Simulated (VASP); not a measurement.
## CoSi2: electric field gradients with PBE

Crystal: CoSi2.

```xyz
3
Lattice="0.0000 2.6825 2.6825 2.6825 0.0000 2.6825 2.6825 2.6825 0.0000" Properties=species:S:1:pos:R:3 pbc="T T T"
Co    0.0000    0.0000    0.0000
Si    1.3413    1.3413    1.3413
Si    4.0237    4.0237    4.0237
```

```json
{"Program": "VASP 6.6.1", "Task": "electric field gradients", "Functional": "PBE", "Potentials or basis": "VASP PAW PBE potentials, release 64 (Co, Si)", "Cutoff": "520 eV", "k mesh": "14 × 14 × 14", "Occupations": "fermi-dirac, width 0.02 eV", "Spin": "collinear spin, ferromagnetic start", "Starting moments": "[2.0, 0.0, 0.0] μB", "Dipole correction": "no", "Further INCAR settings": "ALGO = Normal; EDIFF = 1e-08; NBANDS = 20"}
```

| Property | Result |
| --- | --- |
| Pressure | -0.7 GPa |
| Net moment | 0.00 μB per cell |
| Largest electric field gradient by atom | under 0.05 V/Å² on every atom |
| Valence electrons inside the program's atomic spheres | Co 8.84; Si 1.59 |

Levels at points of the mesh, in eV from the Fermi level:
Spin up:
```
           k point  band 5  band 6  band 7  band 8  band 9  band 10  band 11  band 12  band 13  band 14
(0.00, 0.00, 0.00)   -1.91   -1.91    0.68    3.36    3.36     3.36     3.42     3.42     3.42     5.62
(0.50, 0.00, 0.00)   -2.18   -1.64   -1.64   -0.50   -0.50     2.65     3.37     3.37     4.28    10.32
(0.50, 0.50, 0.00)   -3.67   -1.97   -1.97   -1.92   -1.35     1.53     2.90     8.52     9.51     9.51
```
Spin down:
```
           k point  band 7  band 8  band 9  band 10  band 11  band 12
(0.00, 0.00, 0.00)    0.68    3.36    3.36     3.36     3.42     3.42
(0.50, 0.00, 0.00)   -1.64   -0.50   -0.50     2.65     3.37     3.37
(0.50, 0.50, 0.00)   -1.97   -1.92   -1.35     1.53     2.90     8.52
```

It took 80 s on 1 thread of Intel(R) Xeon(R) 6975P-C (Granite Rapids), with other jobs on the host, peak memory 0.25 GiB.

Caveat: the moments typed at the start vanished in this run.
